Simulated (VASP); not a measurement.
**Se: single point with r2SCAN**

The system is Se.

```
Se
1.0
     1.94049    1.12034    0.92499
    -1.94049    1.12034    0.92499
     0.00000   -2.24068    0.92499
Se
1
Direct
  0.00000 0.00000 0.00000
```

| Quantity | Value |
| --- | --- |
| Program | VASP 6.6.1 |
| Task | single point |
| Functional | r2SCAN |
| Potentials or basis | VASP PAW PBE potentials, release 64 (Se) |
| Cutoff | 550 eV |
| k mesh | 9 × 9 × 9 |
| Occupations | gaussian, width 0.1 eV |
| Spin | no spin polarisation |
| Dipole correction | no |
| Further INCAR settings | ALGO = Normal; EDIFF = 1e-06; NBANDS = 9 |

- Pressure: 125.8 GPa
- Band gap on the k mesh: zero (bands 3 and 4 overlap by 13.78 eV)

Levels at points of the mesh, in eV from the Fermi level:
```csv
k point,band 1,band 2,band 3,band 4,band 5,band 6
"(0.00, 0.00, 0.00)",-23.60,4.64,7.37,7.37,12.05,12.05
```

It took 23 s on 1 thread of Intel Xeon 8481C (shared host), peak memory 0.13 GiB.

Caveat: the cell stands under pressure; the PAW data sets were made with another functional, which shifts forces and pressure a little.
